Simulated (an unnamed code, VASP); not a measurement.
## Two plane-wave programs on C

POSCAR

```
C
1.0
   -2.4291088790      2.4291088790      2.4291088790
    2.4291088790     -2.4291088790      2.4291088790
    4.8582177580      4.8582177580      0.0000000000
C
16
Direct
    0.3257233395      0.0009089862     -0.0001484330
    0.8257233395      0.5009089862      0.4998515670
    0.3375405994      0.3381814062      0.3371239870
    0.8332497294      0.8236376271      0.8394989149
    0.0002681794      0.3263641463     -0.0001484330
    0.5002681794      0.8263641463      0.4998515670
    0.8375405994      0.8381814062      0.1625791470
    0.3375405994      0.3381814062      0.6625791470
    0.0002681794      0.6754538261     -0.0001484330
    0.5002681794      0.1754538261      0.4998515670
    0.1629957594      0.1636365662      0.1625791470
    0.6629957594      0.6636365662      0.6625791470
    0.6748130193      0.0009089862     -0.0001484330
    0.1748130193      0.5009089862      0.4998515670
    0.6629957594      0.6636365662      0.3371239870
    0.1629957594      0.1636365662      0.8371239870
```

INCAR.step1

```
SYSTEM = C
PREC = Accurate
ENCUT = 520
ISMEAR = 0
SIGMA = 0.05
LREAL = Auto
LASPH = .True.
NELM = 100
NBANDS = 46
GGA = PE
ALGO = Normal
EDIFF = 1E-4
LWAVE = .True.
LCHARG = .False.
```

Contents of INCAR.step2:

```
SYSTEM = C
PREC = Accurate
ENCUT = 520
EDIFF = 1E-6
ISMEAR = 0
SIGMA = 0.05
LREAL = Auto
LASPH = .True.
NELM = 100
ALGO = Normal
ISIF = 2
LWAVE = .False.
LCHARG = .True.
METAGGA = R2SCAN
LMIXTAU = .True.
LELF = .True.
LVHAR = .True.
NBANDS = 46
ISTART = 1
```

Contents of KPOINTS:

```
Automatic mesh
0
Gamma
  6 6 4
  0 0 0
```

Input for the unnamed code:

```yaml
crystal:
  lattice:
    - [-2.429108879, 2.429108879, 2.429108879]
    - [2.429108879, -2.429108879, 2.429108879]
    - [4.858217758, 4.858217758, 0.0]
  atoms:
    - { symbol: C, position: [0.3257233395, 0.0009089862, -0.000148433] }
    - { symbol: C, position: [0.8257233395, 0.5009089862, 0.499851567] }
    - { symbol: C, position: [0.3375405994, 0.3381814062, 0.337123987] }
    - { symbol: C, position: [0.8332497294, 0.8236376271, 0.8394989149] }
    - { symbol: C, position: [0.0002681794, 0.3263641463, -0.000148433] }
    - { symbol: C, position: [0.5002681794, 0.8263641463, 0.499851567] }
    - { symbol: C, position: [0.8375405994, 0.8381814062, 0.162579147] }
    - { symbol: C, position: [0.3375405994, 0.3381814062, 0.662579147] }
    - { symbol: C, position: [0.0002681794, 0.6754538261, -0.000148433] }
    - { symbol: C, position: [0.5002681794, 0.1754538261, 0.499851567] }
    - { symbol: C, position: [0.1629957594, 0.1636365662, 0.162579147] }
    - { symbol: C, position: [0.6629957594, 0.6636365662, 0.662579147] }
    - { symbol: C, position: [0.6748130193, 0.0009089862, -0.000148433] }
    - { symbol: C, position: [0.1748130193, 0.5009089862, 0.499851567] }
    - { symbol: C, position: [0.6629957594, 0.6636365662, 0.337123987] }
    - { symbol: C, position: [0.1629957594, 0.1636365662, 0.837123987] }
basis:
  ecutwfc: 500
kpoints:
  mp_grid: { grid: [6, 6, 4] }
hamiltonian:
  xc: r2scan
scf:
  occupations: { method: gaussian, width: 0.05 }
output:
  forces: true
  stress: true
  eigenvalues: true
```

Change from the starting cell: atom 4 moved 0.06 Å.

Alike in both runs: task single point; functional r2SCAN; k mesh 6 × 6 × 4; occupations gaussian, width 0.05 eV; no spin polarisation.

```csv
,VASP,unnamed code
version,VASP 6.6.1,unnamed code
potentials or method,"VASP PAW PBE potentials, release 64 (C)","scalar-relativistic, plane waves, PAW"
plane-wave cutoff (eV),520,500
valence electrons in the cell,64,64
```

|  | VASP | unnamed code | unnamed code less VASP |
| --- | --- | --- | --- |
| gap on the k mesh at the Fermi level (eV) | 2.92 | 2.93 | +0.013 |
| least direct gap on the mesh (eV) | 3.83 | 3.84 | +0.009 |
| pressure (GPa) | 0.9 | 0.0 | -0.87 |
| traceless stress, the component that is largest in VASP (GPa) | 1.50 | 1.50 | -0.007 |
| rms of the force components (eV/Å) | 0.321 | 0.321 | +0.0005 |

VASP's potentials were made for PBE, not for r2SCAN. Atom by atom the forces differ by 0.026 eV/Å (rms over components).

How long it took:

- unnamed code: 61 s of wall time on 2 threads of an Intel Xeon Platinum 8175M (Skylake/Cascade Lake), started by `dft run input.yaml --threads 2 --pin off --max-ram 5120MiB --backend cpu --events-out ev --progress --plain --runs-dir out`.

Each run was timed once on a host shared with other jobs, which can slow it. A run may also have computed things that aren't shown. The unnamed code was a development build.
